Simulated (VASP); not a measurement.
# PbS (P2_1/m) in VASP: single point with PBEsol

Aim: the single point of PbS with PBEsol.

Program: VASP 6.6.1. These are calculated values, not measurements. Logs are shortened: lines on timing, memory, paths and dates and some standing lists are left out, and cuts for length are marked.

## Step 1: The cell of the first run

It takes space group P2_1/m (No. 11, monoclinic). The conventional cell has a = 5.946 Å, b = 4.033 Å, c = 10.560 Å, α = 90.00°, β = 93.60°, γ = 90.00°. Within 3.6 Å of Pb (site symmetry m) lie 4 S at 2.73 to 3.08 Å. Within 3.6 Å of Pb (site symmetry m) lie 6 S at 2.76 to 3.48 Å. Within 3.6 Å of S (site symmetry m) lie 5 Pb at 2.76 to 3.08 Å. S (site symmetry m) has 5 Pb at 2.73 to 3.48 Å within 3.6 Å.

## Step 2: Single point, PBEsol

Contents of INCAR:

```
PREC = Accurate
ENCUT = 520
EDIFF = 1E-6
ISMEAR = 0
SIGMA = 0.01
LREAL = False
LASPH = True
NELM = 80
ALGO = Normal
ISIF = 2
LWAVE = False
LCHARG = True
GGA = PS
LELF = True
LVHAR = True
NBANDS = 50
```

Contents of KPOINTS:

```
Automatic mesh
0
Gamma
  3 4 2
```

Contents of POSCAR:

```
PbS
1.0
    5.9456410000      0.0000000000      0.0000000000
    0.0000000000      4.0331420000      0.0000000000
   -0.6621670000      0.0000000000     10.5394460000
Pb S
4 4
Direct
    0.6910350000      0.2500000000      0.6327080000
    0.3089650000      0.7500000000      0.3672920000
    0.2464400000      0.2500000000      0.8967450000
    0.7535600000      0.7500000000      0.1032550000
    0.7375760000      0.2500000000      0.9246910000
    0.2624240000      0.7500000000      0.0753090000
    0.3825450000      0.7500000000      0.6437800000
    0.6174550000      0.2500000000      0.3562200000
```

Potentials or basis: VASP PAW PBE potentials, release 64 (Pb_d, S).

On the command line:

```
cat potpaw_PBE.64/Pb_d/POTCAR potpaw_PBE.64/S/POTCAR > POTCAR
mpirun -np 1 vasp_std > vasp.out
```

OUTCAR:

```text
PREC = Accurate
   ENCUT = 520
   EDIFF = 1E-6
   ISMEAR = 0
   LREAL = False
   LASPH = True
   NELM = 80
   ISIF = 2
   GGA = PS

 ion  position               nearest neighbor table
   1  0.691  0.250  0.633-   7 2.73   7 2.73   8 2.93   5 3.08   3 3.96   2 4.04   2 4.04
   2  0.309  0.750  0.367-   8 2.73   8 2.73   7 2.93   6 3.08   4 3.96   1 4.04   1 4.04
   3  0.246  0.250  0.897-   6 2.76   6 2.76   5 2.92   5 3.06   1 3.96   4 4.13   4 4.13
   4  0.754  0.750  0.103-   5 2.76   5 2.76   6 2.92   6 3.06   2 3.96   3 4.13   3 4.13
   5  0.738  0.250  0.925-   4 2.76   4 2.76   3 2.92   3 3.06   1 3.08
   6  0.262  0.750  0.075-   3 2.76   3 2.76   4 2.92   4 3.06   2 3.08
   7  0.383  0.750  0.644-   1 2.73   1 2.73   2 2.93
   8  0.617  0.250  0.356-   2 2.73   2 2.73   1 2.93

  LATTYP: Found a simple monoclinic cell.
 ALAT       =     5.9456410000
 B/A-ratio  =     0.6783359439
 C/A-ratio  =     1.7761292114
 COS(beta)  =    -0.0627038625

  Lattice vectors:

 A1 = (   5.9456410000,   0.0000000000,   0.0000000000)
 A2 = (   0.0000000000,   4.0331420000,   0.0000000000)
 A3 = (  -0.6621670000,   0.0000000000,  10.5394460000)

Analysis of symmetry for initial positions (statically):
=====================================================================
 Subroutine PRICEL returns:
 Original cell was already a primitive cell.

 Routine SETGRP: Setting up the symmetry group for a
 simple monoclinic supercell.

 Subroutine GETGRP returns: Found  4 space group operations
 (whereof  2 operations were pure point group operations)
 out of a pool of  4 trial point group operations.

The static configuration has the point symmetry S_2 .
 The point group associated with its full space group is C_2h.

Analysis of symmetry for dynamics (positions and initial velocities):
=====================================================================
 Subroutine PRICEL returns:
 Original cell was already a primitive cell.

 Routine SETGRP: Setting up the symmetry group for a
 simple monoclinic supercell.

 Subroutine GETGRP returns: Found  4 space group operations
 (whereof  2 operations were pure point group operations)
 out of a pool of  4 trial point group operations.

The dynamic configuration has the point symmetry S_2 .
 The point group associated with its full space group is C_2h.

[... 99 lines left out ...]
   EDIFFG = 0.1E-04   stopping-criterion for IOM
   NSW    =      0    number of steps for IOM
   IBRION =     -1    ionic relax: 0-MD 1-quasi-New 2-CG
   NFREE  =      0    steps in history (QN), initial steepest desc. (CG)
   ISIF   =      2    stress and relaxation
   ISYM   =      2    0-nonsym 1-usesym 2-fastsym
   POTIM  = 0.5000    time-step for ionic-motion
   TEBEG  =    0.0;   TEEND  =   0.0 temperature during run
   PSTRESS=    0.0 pullay stress
   NELECT =      80.0000    total number of electrons
   NUPDOWN=      -1.0000    fix difference up-down
   EMIN   =  10.00;   EMAX   =-10.00  energy-range for DOS
   EFERMI =   0.00;   METHOD = LEGACY
   ISMEAR =     0;   SIGMA  =   0.01  broadening in eV -4-tet -1-fermi 0-gaus
   EFERMI_NEDOS =   21; number of points for ismear=-14 and -15
   IALGO  =     38    algorithm
   IMIX   =      4    mixing-type and parameters
     AMIX     =   0.40;   BMIX     =  1.00
     AMIX_MAG =   1.60;   BMIX_MAG =  1.00
  volume/ion in A,a.u.               =      31.59       213.19
  Fermi-wavevector in a.u.,A,eV,Ry     =   1.115710  2.108387 16.936666  1.244810
  Thomas-Fermi vector in A             =   2.252318
   LORBIT       =      0    0 simple, 1 ext, 2 COOP (PROOUT), +10 PAW based schemes
   GGA     = PS    functional components
   LHFCALC =     F    Hartree Fock is set to
   AEXX    =    0.0000 exact exchange contribution
   IVDW    =     0    specifies the selected vdW correction
   LEPSILON=     F    determine dielectric tensor
   LRPA    =     F    only Hartree local field effects (RPA)
 non-spin polarized calculation
 Gauss-broadening in eV      SIGMA  =   0.01
  energy-cutoff  :      520.00
  volume of cell :      252.73
 maximum number of plane-waves:      6825
 NGX is ok and might be reduce to    48

 number of electron      80.0000017 magnetization

 Free energy of the ion-electron system (eV)
  ---------------------------------------------------
  ext. energy  EPLUGINS =         0.00000000
  ---------------------------------------------------
  free energy    TOTEN  =       -36.82787214 eV

  energy without entropy =      -36.82787214  energy(sigma->0) =      -36.82787214

 E-fermi :   3.2785     XC(G=0):  -8.7921

 val. band max:        3.1695251330   @ k =   0.3333   0.0000   0.0000
 cond. band min:       4.6700765218   @ k =   0.0000   0.5000   0.5000
 fundamental gap:      1.5005513887
 Fermi energy:         3.2784958930

 k-point     1 :       0.0000    0.0000    0.0000
  band No.  band energies     occupation
      1     -13.0352      2.00000
      2     -12.9706      2.00000
      3     -12.9434      2.00000
      4     -12.9393      2.00000
      5     -12.9361      2.00000
      6     -12.9311      2.00000
[... 625 lines left out ...]
     49       8.1140      0.00000
     50       8.1148      0.00000

------------------------ aborting loop because EDIFF is reached ----------------------------------------

  FORCE on cell =-STRESS in cart. coord.  units (eV):
  Direction    XX          YY          ZZ          XY          YZ          ZX
  --------------------------------------------------------------------------------------
  -------------------------------------------------------------------------------------
  Total       -3.7099401     -2.8330043     -3.7507621      0.0000000      0.0000000      0.1919172
  in kB      -23.5189269    -17.9596488    -23.7777154      0.0000000      0.0000000      1.2166469
  external PRESSURE =     -21.7520970 kB  Pullay stress =       0.0000000 kB

 VOLUME and BASIS-vectors are now :
 -----------------------------------------------------------------------------
  energy-cutoff  :      520.00
  volume of cell :      252.73
      direct lattice vectors                 reciprocal lattice vectors
     5.945641000  0.000000000  0.000000000     0.168190444  0.000000000  0.010566984
     0.000000000  4.033142000  0.000000000     0.000000000  0.247945646  0.000000000
    -0.662167000  0.000000000 10.539446000     0.000000000  0.000000000  0.094881647

 POSITION                                       TOTAL-FORCE (eV/Angst)
 -----------------------------------------------------------------------------------
      3.68969      1.00829      6.66839        -0.210924     -0.000000      0.014919
      1.59379      3.02486      3.87105         0.210924      0.000000     -0.014919
      0.87145      1.00829      9.45120         0.077272     -0.000000      0.123682
      4.41203      3.02486      1.08825        -0.077272     -0.000000     -0.123682
      3.77306      1.00829      9.74573        -0.031928     -0.000000     -0.027759
      1.51041      3.02486      0.79372         0.031928     -0.000000      0.027759
      1.84819      3.02486      6.78508         0.231575     -0.000000      0.030940
      3.43529      1.00829      3.75436        -0.231575     -0.000000     -0.030940
 -----------------------------------------------------------------------------------
    total drift:                                0.000000     -0.000000     -0.000000

  FREE ENERGIE OF THE ION-ELECTRON SYSTEM (eV)
  ---------------------------------------------------
  free  energy   TOTEN  =       -36.8278721358 eV

  energy  without entropy=      -36.8278721358  energy(sigma->0) =      -36.82787214
```

OSZICAR:

```text
N       E                     dE             d eps       ncg     rms          rms(c)
DAV:   1     0.912975260817E+03    0.91298E+03   -0.35972E+04  1200   0.164E+03
DAV:   2     0.948240040872E+02   -0.81815E+03   -0.78870E+03  1228   0.445E+02
DAV:   3    -0.298883230190E+02   -0.12471E+03   -0.11860E+03  1564   0.199E+02
DAV:   4    -0.384837707063E+02   -0.85954E+01   -0.84864E+01  1504   0.527E+01
DAV:   5    -0.388482733599E+02   -0.36450E+00   -0.36398E+00  1560   0.107E+01    0.910E+00
DAV:   6    -0.368192890756E+02    0.20290E+01   -0.42389E+00  1678   0.112E+01    0.560E+00
DAV:   7    -0.368350214590E+02   -0.15732E-01   -0.10434E+00  1672   0.336E+00    0.299E+00
DAV:   8    -0.368329133730E+02    0.21081E-02   -0.13650E-01  1666   0.267E+00    0.536E-01
DAV:   9    -0.368260378418E+02    0.68755E-02   -0.29323E-02  1728   0.115E+00    0.260E-01
DAV:  10    -0.368270568039E+02   -0.10190E-02   -0.33719E-03  1520   0.252E-01    0.135E-01
DAV:  11    -0.368277439693E+02   -0.68717E-03   -0.10160E-03  1580   0.171E-01    0.548E-02
DAV:  12    -0.368278260562E+02   -0.82087E-04   -0.38803E-04  1760   0.904E-02    0.333E-02
DAV:  13    -0.368278640965E+02   -0.38040E-04   -0.95118E-05  1552   0.666E-02    0.204E-02
DAV:  14    -0.368278696800E+02   -0.55835E-05   -0.17738E-05  1480   0.212E-02    0.506E-03
DAV:  15    -0.368278721387E+02   -0.24587E-05   -0.42855E-06  1144   0.959E-03    0.412E-03
DAV:  16    -0.368278721358E+02    0.28886E-08   -0.85117E-07   944   0.498E-03
   1 F= -.36827872E+02 E0= -.36827872E+02  d E =-.192511E-54
```

stdout:

```text
POSCAR found type information on POSCAR PbS
 POSCAR found :  2 types and       8 ions
 scaLAPACK will be used
 -----------------------------------------------------------------------------
|                                                                             |
|                                                                             |
|     You enforced a specific xc type in the INCAR file but a different       |
|     I HOPE YOU KNOW WHAT YOU ARE DOING!                                     |
|                                                                             |
 -----------------------------------------------------------------------------

 LDA part: xc-table for (Slater+PW92), standard interpolation
 POSCAR, INCAR and KPOINTS ok, starting setup
 FFT: planning ... GRIDC
 FFT: planning ... GRID_SOFT
 FFT: planning ... GRID
 WAVECAR not read
 entering main loop
```

Wall time 86 s (1 thread of Intel Xeon 6975P-C (Granite Rapids), shared host); peak memory 0.38 GiB.

What came out:

```yaml
Free_energy: -36.8279 eV
Pressure: -2.2 GPa
Largest_force: 0.234 eV/Å
Band_gap_on_the_k_mesh: 1.50 eV (least direct gap 1.54 eV)
```

Forces in eV/Å, atoms in the order of the input:
```
Pb  -0.211  0.000  0.015
Pb   0.211  0.000 -0.015
Pb   0.077  0.000  0.124
Pb  -0.077  0.000 -0.124
S   -0.032  0.000 -0.028
S    0.032  0.000  0.028
S    0.232  0.000  0.031
S   -0.232  0.000 -0.031
```

Stress tensor (GPa, compression positive):
```
-2.35  0.00  0.12
 0.00 -1.80  0.00
 0.12  0.00 -2.38
```

Levels at points of the mesh, in eV from the valence-band top:
```tsv
k point	band 37	band 38	band 39	band 40	band 41	band 42	band 43	band 44
(0.00, 0.00, 0.00)	-0.78	-0.66	-0.34	-0.27	2.50	2.55	2.79	3.67
(0.00, 0.50, 0.00)	-1.74	-1.74	-0.60	-0.60	1.89	1.89	3.09	3.09
(0.00, 0.00, 0.50)	-0.66	-0.64	-0.56	-0.39	2.53	2.57	3.11	3.52
(0.00, 0.50, 0.50)	-1.20	-1.20	-0.64	-0.64	1.50	1.50	2.41	2.41
```

Caveat: the PAW data sets were made with another functional, which shifts forces and pressure a little; spin-orbit coupling is left out, which moves the levels of the heavy elements.
